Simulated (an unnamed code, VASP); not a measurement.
ZnCd5S6: VASP beside the unnamed code

```
Zn Cd S
1.0
     4.12915    0.00000    0.00000
    -2.06458    3.57595    0.00000
     0.00000    0.00000   20.33620
Zn Cd S
1 5 6
Direct
  0.33333 0.66667 0.66654
  0.00000 0.00000 0.99584
  0.66667 0.33333 0.82534
  0.00000 0.00000 0.50687
  0.66667 0.33333 0.33650
  0.33333 0.66667 0.16617
  0.00000 0.00000 0.87016
  0.66667 0.33333 0.69917
  0.33333 0.66667 0.55094
  0.00000 0.00000 0.38116
  0.66667 0.33333 0.21082
  0.33333 0.66667 0.04048
```

Alike in both runs: functional PBE; k mesh 12 × 12 × 2; occupations gaussian, width 0.02 eV; no spin polarisation.

The unnamed code relaxed the structure, and its values are those at the end. VASP's run is a single point on that final structure, the one shown.

```csv
,VASP,unnamed code
version,VASP 6.6.1,unnamed code
potentials or method,"VASP PAW PBE potentials, release 64 (Zn, Cd, S)","scalar-relativistic, plane waves, PAW"
plane-wave cutoff (eV),520,420
valence electrons in the cell,108,148
```

VASP gave:

* gap on the k mesh at the Fermi level (eV): 1.09
* least direct gap on the mesh (eV): 1.09
* pressure (GPa): 0.3
* rms of the force components (eV/Å): 0.005

**Question.** What did the unnamed code give for the same quantities?

**Answer.** gap on the k mesh at the Fermi level (eV): 1.09; least direct gap on the mesh (eV): 1.09; pressure (GPa): 0.0; rms of the force components (eV/Å): 0.002.

VASP's potentials hold 108 valence electrons a cell and the unnamed code's 148, so a difference there can come from the potentials and not from the codes.

Cost of the runs:

|  | VASP | unnamed code |
| --- | --- | --- |
| wall time | not given | 6.0 min |
| run on | 1 core | 1 thread |
| processor | virtual AMD Turin | Arm Neoverse V2 |
| launch command | `mpirun -np 1 vasp_std > vasp.out` | `dft run input.yaml --threads 1 --pin off --max-ram 2560MiB --backend cpu --events-out ev --progress --plain --runs-dir out` |

Each run was timed once on a shared host, so it is rough. The unnamed code's time covers its whole relaxation, of 3 steps. The unnamed code was a development build.
